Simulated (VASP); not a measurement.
Write the native input for VASP 6.6.1 that does the following.

```yaml
Task: relaxation of cell and atoms
Functional: PBE
Potentials_or_basis: VASP PAW PBE potentials, release 64 (As, S)
Cutoff: 500 eV
k_mesh: 6 × 6 × 6
Occupations: gaussian, width 0.1 eV
Spin: no spin polarisation
Dipole_correction: no
Further_INCAR_settings: ALGO = Normal; EDIFF = 1e-07; IBRION = 2; EDIFFG = -0.04; NSW = 90; ISIF = 3
```

The structure of As2S lies in POSCAR:

```
As2S
1.0
    0.0000000000      3.1389521269      3.1389521269
    3.1389521269      0.0000000000      3.1389521269
    3.1389521269      3.1389521269      0.0000000000
As S
2 1
Direct
    0.2500000000      0.2500000000      0.2500000000
    0.7500000000      0.7500000000      0.7500000000
    0.0000000000      0.0000000000      0.0000000000
```

The cell was generated, and may not be a known phase.

The input as run:

INCAR

```
PREC = Accurate ; ENCUT = 500
EDIFF = 1E-7 ; ISMEAR = 0
SIGMA = 0.1 ; LREAL = False
LASPH = True ; NELM = 120
ALGO = Normal ; ISIF = 3
LWAVE = False ; LCHARG = False
GGA = PE ; IBRION = 2
NSW = 90 ; EDIFFG = -0.04
GGA_COMPAT = False ; NELMIN = 4
```

KPOINTS

```
Automatic mesh
0
Gamma
  6 6 6
```

Potentials or basis: VASP PAW PBE potentials, release 64 (As, S).

Command:

```sh
$ cat potpaw_PBE.64/As/POTCAR potpaw_PBE.64/S/POTCAR > POTCAR
$ mpirun -np 1 vasp_std > vasp.out
```

It gave:

| Item | Value |
| --- | --- |
| Relaxed volume | 21.11 Å³/atom |
| Relaxed cell | a = 4.474 Å, b = 4.474 Å, c = 4.474 Å, α = 60.00°, β = 60.00°, γ = 60.00° |
| Space group after relaxing (to 0.1 Å) | Fm-3m (No. 225) |
| Energy gained by relaxing | 1.6 meV/atom |
| Ionic steps | 2 |
| Pressure after relaxing | -0.2 GPa |
| Band gap on the k mesh | zero (bands 8 and 9 overlap by 4.58 eV) |

Wall time 18 s on 1 thread of Intel Xeon 8481C, on a shared host, peak memory 0.18 GiB.
